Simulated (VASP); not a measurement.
SnS: single point with PBEsol

**Measured values to compare with.**

“Linear dichroism of the optical properties of SnS and SnSe van der Waals crystals”, 2024, arxiv:2409.17412 reports, for a bulk crystal of SnS at 300 K: band gap 1.09 eV (indirect).

SnS:

```
Sn S
1.0
    11.20000    0.00000    0.00000
     0.00000    3.98700    0.00000
     0.00000    0.00000    4.33400
Sn S
4 4
Cartesian
  9.8627 2.9903 3.8148
  6.9373 0.9968 1.6478
  4.2627 2.9903 2.6862
  1.3373 0.9968 0.5192
  1.6710 2.9903 2.2567
  3.9290 0.9968 0.0897
  7.2710 2.9903 4.2443
  9.5290 0.9968 2.0773
```

- Program: VASP 6.6.1
- Task: single point
- Functional: PBEsol
- Potentials or basis: VASP PAW PBE potentials, release 64 (Sn_d, S)
- Cutoff: 500 eV
- k mesh: 3 × 7 × 6
- Occupations: fermi-dirac, width 0.05 eV
- Spin: no spin polarisation
- Dipole correction: no
- Further INCAR settings: ALGO = Normal; EDIFF = 1e-06; NBANDS = 50

| Quantity | Value |
| --- | --- |
| Pressure | -0.8 GPa |
| Largest force | 0.073 eV/Å |
| Band gap on the k mesh | 0.89 eV (least direct gap 0.94 eV) |

Forces in eV/Å, atoms in the order of the input:
```
Sn   0.042  0.000  0.029
Sn  -0.042  0.000  0.029
Sn   0.042  0.000 -0.029
Sn  -0.042  0.000 -0.029
S   -0.064  0.000  0.034
S    0.064  0.000  0.034
S   -0.064  0.000 -0.034
S    0.064  0.000 -0.034
```

Stress tensor (GPa, compression positive):
```
-0.64  0.00  0.00
 0.00 -0.86  0.00
 0.00  0.00 -0.94
```

Levels at points of the mesh, in eV from the valence-band top:
| k point | band 38 | band 39 | band 40 | band 41 | band 42 | band 43 |
| --- | --- | --- | --- | --- | --- | --- |
| (0.00, 0.00, 0.00) | -1.12 | -0.72 | -0.46 | 0.94 | 2.90 | 2.94 |
| (0.00, 0.00, 0.50) | -0.93 | -0.04 | -0.04 | 1.50 | 1.50 | 2.01 |

It took 7 min on 1 thread of Oxide Virtual Turin-like Processor (shared host), peak memory 0.35 GiB.

A measured gap of SnS is 1.09 eV (indirect; 300 K; “Linear dichroism of the optical properties of SnS and SnSe van der Waals crystals”, 2024, arxiv:2409.17412); the calculated 0.89 eV misses it by -0.20 eV. 3 values of this kind are on record (1.09 to 1.23 eV); this one was drawn at random among those near their median. Spin-orbit coupling on Sn is left out. The value is that of PBEsol on a finite k mesh, which can miss the band edges, without temperature or zero-point motion. Semilocal functionals fall short of measured gaps as a rule.

Caveat: the PAW data sets were made with another functional, which shifts forces and pressure a little; spin-orbit coupling is left out, which moves the levels of the heavy elements.
